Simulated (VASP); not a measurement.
# GaAs2 (P4_2/nmc) in VASP: single point with PBE

Aim: the single point of GaAs2 with PBE.

Everything below comes from runs of VASP 6.6.1. Logs are shortened: lines on timing, memory, paths and dates and some standing lists are left out, and cuts for length are marked.

## (1) The cell of the first run

The structure is tetragonal, space group P4_2/nmc (No. 137). Conventional cell: a = 3.720 Å, b = 3.720 Å, c = 9.601 Å, α = 90.00°, β = 90.00°, γ = 90.00°. Within 3.8 Å of Ga (site symmetry -4m2) lie 8 As at 2.74 to 3.35 Å and 4 Ga at 3.72 Å. Within 3.8 Å of As (site symmetry 2mm) lie 8 As at 2.74 to 3.72 Å and 4 Ga at 2.74 to 3.35 Å.

The cell was generated, and may not be a known phase.

## (2) Single point, PBE

Input file INCAR:

```
SYSTEM = GaAs2
PREC = Accurate
ENCUT = 500
EDIFF = 1E-6
ISMEAR = 0
SIGMA = 0.2
LREAL = .False.
LASPH = .True.
NELM = 120
ALGO = Normal
ISIF = 2
LWAVE = .False.
LCHARG = .False.
GGA = PE
NBANDS = 32
GGA_COMPAT = .False.
```

Input file KPOINTS:

```
regular mesh
0
Gamma
  5 5 2
  0 0 0
```

Input file POSCAR:

```
GaAs2
1.0
    3.7199744187      0.0000000000      0.0000000000
    0.0000000000      3.7199744187      0.0000000000
    0.0000000000      0.0000000000      9.6012078304
Ga As
2 4
Direct
    0.0000000000      0.0000000000      0.5000000000
    0.5000000000      0.5000000000      0.0000000000
    0.0000000000      0.5000000000      0.7898889265
    0.0000000000      0.5000000000      0.2898889265
    0.5000000000      0.0000000000      0.7101110735
    0.5000000000      0.0000000000      0.2101110735
```

Potentials or basis: VASP PAW PBE potentials, release 64 (Ga_d, As).

The run is started by

```console
$ cat potpaw_PBE.64/Ga_d/POTCAR potpaw_PBE.64/As/POTCAR > POTCAR
$ mpirun -np 1 vasp_std > vasp.out
```

OUTCAR:

```text
SYSTEM = GaAs2
   PREC = Accurate
   ENCUT = 500
   EDIFF = 1E-6
   ISMEAR = 0
   LREAL = .False.
   LASPH = .True.
   NELM = 120
   ISIF = 2
   GGA = PE

 ion  position               nearest neighbor table
   1  0.000  0.000  0.500-   4 2.74   5 2.74   4 2.74   5 2.74
   2  0.500  0.500  0.000-   3 2.74   6 2.74   6 2.74   3 2.74
   3  0.000  0.500  0.790-   5 2.74   5 2.74   5 2.74   5 2.74   2 2.74   2 2.74
   4  0.000  0.500  0.290-   6 2.74   6 2.74   6 2.74   6 2.74   1 2.74   1 2.74
   5  0.500  0.000  0.710-   3 2.74   3 2.74   3 2.74   3 2.74   1 2.74   1 2.74
   6  0.500  0.000  0.210-   4 2.74   4 2.74   4 2.74   4 2.74   2 2.74   2 2.74

  LATTYP: Found a simple tetragonal cell.
 ALAT       =     3.7199744187
 C/A-ratio  =     2.5809875955

  Lattice vectors:

 A1 = (   3.7199744187,   0.0000000000,   0.0000000000)
 A2 = (   0.0000000000,   3.7199744187,   0.0000000000)
 A3 = (   0.0000000000,   0.0000000000,   9.6012078304)

Analysis of symmetry for initial positions (statically):
=====================================================================
 Subroutine PRICEL returns:
 Original cell was already a primitive cell.

 Routine SETGRP: Setting up the symmetry group for a
 simple tetragonal supercell.

 Subroutine GETGRP returns: Found 16 space group operations
 (whereof  8 operations were pure point group operations)
 out of a pool of 16 trial point group operations.

The static configuration has the point symmetry D_2d.
 The point group associated with its full space group is D_4h.

Analysis of symmetry for dynamics (positions and initial velocities):
=====================================================================
 Subroutine PRICEL returns:
 Original cell was already a primitive cell.

 Routine SETGRP: Setting up the symmetry group for a
 simple tetragonal supercell.

 Subroutine GETGRP returns: Found 16 space group operations
 (whereof  8 operations were pure point group operations)
 out of a pool of 16 trial point group operations.

The dynamic configuration has the point symmetry D_2d.
 The point group associated with its full space group is D_4h.

 Subroutine INISYM returns: Found 16 space group operations
 (whereof  8 operations are pure point group operations),
 and found     1 'primitive' translations

----------------------------------------------------------------------------------------

                                     Primitive cell

  volume of cell :     132.8635

  direct lattice vectors                    reciprocal lattice vectors
     3.719974419  0.000000000  0.000000000     0.268819053  0.000000000  0.000000000
     0.000000000  3.719974419  0.000000000     0.000000000  0.268819053  0.000000000
     0.000000000  0.000000000  9.601207830     0.000000000  0.000000000  0.104153563

  length of vectors
     3.719974419  3.719974419  9.601207830     0.268819053  0.268819053  0.104153563

  position of ions in fractional coordinates (direct lattice)
     0.000000000  0.000000000  0.500000000
     0.500000000  0.500000000  0.000000000
     0.000000000  0.500000000  0.789888926
     0.000000000  0.500000000  0.289888926
     0.500000000  0.000000000  0.710111074
     0.500000000  0.000000000  0.210111074

  ion indices of the primitive-cell ions
   primitive index   ion index
                 1           1
                 2           2
                 3           3
                 4           4
                 5           5
                 6           6

----------------------------------------------------------------------------------------

 KPOINTS: regular mesh

Automatic generation of k-mesh.
 Grid dimensions read from file:
 generate k-points for:    5    5    2

 Generating k-lattice:

  Cartesian coordinates                     Fractional coordinates (reciprocal lattice)
     0.053763811  0.000000000  0.000000000     0.200000000  0.000000000  0.000000000
     0.000000000  0.053763811  0.000000000     0.000000000  0.200000000  0.000000000
     0.000000000  0.000000000  0.052076781     0.000000000  0.000000000  0.500000000

  Length of vectors
     0.053763811  0.053763811  0.052076781

  Shift w.r.t. Gamma in fractional coordinates (k-lattice)
     0.000000000  0.000000000  0.000000000

 Subroutine IBZKPT returns following result:
 ===========================================

 Found     12 irreducible k-points:

 Following reciprocal coordinates:
            Coordinates               Weight
  0.000000  0.000000  0.000000      1.000000
  0.200000  0.000000  0.000000      4.000000
  0.400000  0.000000  0.000000      4.000000
  0.200000  0.200000  0.000000      4.000000
  0.400000  0.200000  0.000000      8.000000
  0.400000  0.400000  0.000000      4.000000
  0.000000  0.000000  0.500000      1.000000
  0.200000  0.000000  0.500000      4.000000
  0.400000  0.000000  0.500000      4.000000
  0.200000  0.200000  0.500000      4.000000
  0.400000  0.200000  0.500000      8.000000
  0.400000  0.400000  0.500000      4.000000
   k-points           NKPTS =     12   k-points in BZ     NKDIM =     12   number of bands    NBANDS=     32
   number of dos      NEDOS =    301   number of ions     NIONS =      6
   total plane-waves  NPLWV =  54880
   dimension x,y,z NGX =    28 NGY =   28 NGZ =   70
   dimension x,y,z NGXF=    56 NGYF=   56 NGZF=  140
   ions per type =               2   4
   NGX,Y,Z   is equivalent  to a cutoff of  12.51, 12.51, 12.12 a.u.
   NGXF,Y,Z  is equivalent  to a cutoff of  25.03, 25.03, 24.24 a.u.
 SYSTEM =  GaAs2
   PREC   = accura    normal or accurate (medium, high low for compatibility)
   ISTART =      0    job   : 0-new  1-cont  2-samecut
   ICHARG =      2    charge: 1-file 2-atom 10-const
   ISPIN  =      1    spin polarized calculation?
   LNONCOLLINEAR =      F non collinear calculations
   LSORBIT =      F    spin-orbit coupling
   LASPH  =      T    aspherical Exc in radial PAW
   ENCUT  =  500.0 eV  36.75 Ry    6.06 a.u.   6.78  6.78 17.51*2*pi/ulx,y,z
   NELM   =    120;   NELMIN=  2; NELMDL= -5     # of ELM steps
   EDIFF  = 0.1E-05   stopping-criterion for ELM
   LREAL  =      F    real-space projection
   EDIFFG = 0.1E-04   stopping-criterion for IOM
   NSW    =      0    number of steps for IOM
   IBRION =     -1    ionic relax: 0-MD 1-quasi-New 2-CG
   NFREE  =      0    steps in history (QN), initial steepest desc. (CG)
   ISIF   =      2    stress and relaxation
   ISYM   =      2    0-nonsym 1-usesym 2-fastsym
   POTIM  = 0.5000    time-step for ionic-motion
   TEBEG  =    0.0;   TEEND  =   0.0 temperature during run
   PSTRESS=    0.0 pullay stress
   NELECT =      46.0000    total number of electrons
   NUPDOWN=      -1.0000    fix difference up-down
   EMIN   =  10.00;   EMAX   =-10.00  energy-range for DOS
   EFERMI =   0.00;   METHOD = LEGACY
   ISMEAR =     0;   SIGMA  =   0.20  broadening in eV -4-tet -1-fermi 0-gaus
   EFERMI_NEDOS =   21; number of points for ismear=-14 and -15
   IALGO  =     38    algorithm
   IMIX   =      4    mixing-type and parameters
     AMIX     =   0.40;   BMIX     =  1.00
     AMIX_MAG =   1.60;   BMIX_MAG =  1.00
  volume/ion in A,a.u.               =      22.14       149.43
  Fermi-wavevector in a.u.,A,eV,Ry     =   1.149544  2.172323 17.979431  1.321451
  Thomas-Fermi vector in A             =   2.286213
   LORBIT       =      0    0 simple, 1 ext, 2 COOP (PROOUT), +10 PAW based schemes
   GGA     = PE    functional components
   LHFCALC =     F    Hartree Fock is set to
   AEXX    =    0.0000 exact exchange contribution
   IVDW    =     0    specifies the selected vdW correction
   LEPSILON=     F    determine dielectric tensor
   LRPA    =     F    only Hartree local field effects (RPA)
 non-spin polarized calculation
 Gauss-broadening in eV      SIGMA  =   0.20
  energy-cutoff  :      500.00
  volume of cell :      132.86
 maximum number of plane-waves:      3420
 NGX is ok and might be reduce to    28

 number of electron      45.9999989 magnetization

 Free energy of the ion-electron system (eV)
  ---------------------------------------------------
  ext. energy  EPLUGINS =         0.00000000
  ---------------------------------------------------
  free energy    TOTEN  =       -23.77811736 eV

  energy without entropy =      -23.73606003  energy(sigma->0) =      -23.75708869

 E-fermi :   4.8529     XC(G=0):  -9.9039

 val. band max:        4.8455784719   @ k =   0.4000   0.0000   0.5000
 cond. band min:       4.8743229003   @ k =   0.2000   0.0000   0.0000
 fundamental gap:      0.0287444284
 Fermi energy:         4.8528986090

 k-point     1 :       0.0000    0.0000    0.0000
  band No.  band energies     occupation
      1     -10.2141      2.00000
      2     -10.2046      2.00000
      3     -10.1972      2.00000
      4     -10.1560      2.00000
      5     -10.1560      2.00000
      6     -10.1546      2.00000
[... 24 lines left out ...]
     31       8.7984      0.00000
     32       9.7872      0.00000

 k-point     2 :       0.2000    0.0000    0.0000
  band No.  band energies     occupation
      1     -10.2014      2.00000
      2     -10.1897      2.00000
      3     -10.1884      2.00000
      4     -10.1681      2.00000
      5     -10.1668      2.00000
      6     -10.1549      2.00000
[... 24 lines left out ...]
     31       9.5480      0.00000
     32       9.7298      0.00000
[... 313 lines left out ...]
     31       8.9790      0.00000
     32      10.1312      0.00000

 k-point    12 :       0.4000    0.4000    0.5000
  band No.  band energies     occupation
      1     -10.1932      2.00000
      2     -10.1932      2.00000
      3     -10.1900      2.00000
      4     -10.1900      2.00000
      5     -10.1593      2.00000
      6     -10.1593      2.00000
[... 24 lines left out ...]
     31       9.8991      0.00000
     32       9.8991      0.00000

------------------------ aborting loop because EDIFF is reached ----------------------------------------

  FORCE on cell =-STRESS in cart. coord.  units (eV):
  Direction    XX          YY          ZZ          XY          YZ          ZX
  --------------------------------------------------------------------------------------
  -------------------------------------------------------------------------------------
  Total        0.5590731      0.5590731      0.5626700      0.0000000     -0.0000000      0.0000000
  in kB        6.7417622      6.7417622      6.7851363      0.0000000     -0.0000000      0.0000000
  external PRESSURE =       6.7562203 kB  Pullay stress =       0.0000000 kB

 VOLUME and BASIS-vectors are now :
 -----------------------------------------------------------------------------
  energy-cutoff  :      500.00
  volume of cell :      132.86
      direct lattice vectors                 reciprocal lattice vectors
     3.719974419  0.000000000  0.000000000     0.268819053  0.000000000  0.000000000
     0.000000000  3.719974419  0.000000000     0.000000000  0.268819053  0.000000000
     0.000000000  0.000000000  9.601207830     0.000000000  0.000000000  0.104153563

 POSITION                                       TOTAL-FORCE (eV/Angst)
 -----------------------------------------------------------------------------------
      0.00000      0.00000      4.80060        -0.000000      0.000000      0.000000
      1.85999      1.85999      0.00000         0.000000     -0.000000      0.000000
      0.00000      1.85999      7.58389        -0.000000     -0.000000      0.056582
      0.00000      1.85999      2.78328         0.000000      0.000000      0.056582
      1.85999      0.00000      6.81792        -0.000000     -0.000000     -0.056582
      1.85999      0.00000      2.01732        -0.000000     -0.000000     -0.056582
 -----------------------------------------------------------------------------------
    total drift:                                0.000000      0.000000      0.000000

  FREE ENERGIE OF THE ION-ELECTRON SYSTEM (eV)
  ---------------------------------------------------
  free  energy   TOTEN  =       -23.7781173628 eV

  energy  without entropy=      -23.7360600257  energy(sigma->0) =      -23.75708869
```

It took 56 s on 1 thread of Intel Xeon 8481C, shared host; peak memory 0.23 GiB.

Results:

- Free energy: -23.7781 eV
- Pressure: 0.7 GPa
- Largest force: 0.057 eV/Å
- Band gap on the k mesh: zero (bands 23 and 24 overlap by 3.17 eV)

Forces in eV/Å, atoms in the order of the input:
```
Ga   0.000  0.000  0.000
Ga   0.000  0.000  0.000
As   0.000  0.000  0.057
As   0.000  0.000  0.057
As   0.000  0.000 -0.057
As   0.000  0.000 -0.057
```

The gap in the log of VASP goes by the Fermi energy; the results here count the filled bands.